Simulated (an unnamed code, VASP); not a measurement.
TePb in VASP and in the unnamed code

```
Pb Te
1.0
     0.00000    3.16980    3.16980
     3.16980    0.00000    3.16980
     3.16980    3.16980    0.00000
Pb Te
1 1
Direct
  0.00000 0.00000 0.00000
  0.50000 0.50000 0.50000
```

Change from the starting cell: hydrostatic strain -3.0%.

Alike in both runs: task single point; functional HSE06; k mesh 6 × 6 × 6; no spin polarisation.

|  | VASP | unnamed code |
| --- | --- | --- |
| version | VASP 6.6.1 | unnamed code |
| potentials or method | VASP PAW PBE potentials, release 64 (Pb_d, Te) | plane waves, PAW |
| plane-wave cutoff (eV) | 520 | 420 |
| occupations | gaussian, width 0.01 eV | fixed |
| valence electrons in the cell | 20 | 30 |

```tsv
	VASP	unnamed code	unnamed code less VASP
gap on the k mesh at the Fermi level (eV)	0.91	0.95	+0.043
pressure (GPa)	4.0	4.2	+0.22
```

VASP's potentials hold 20 valence electrons a cell and the unnamed code's 30, so a difference there can come from the potentials and not from the codes. The unnamed code's warnings: stress exchange threshold loose, stress scf threshold loose.

Neither program's run includes spin-orbit coupling.

How long it took:

- unnamed code: 56 s of wall time on 1 NVIDIA H100 GPU, with 2 threads of an AMD EPYC 7R13 (Zen 3).

Each run was timed once on a host shared with other jobs, which can slow it. A run may also have computed things that aren't shown. The unnamed code was a development build.
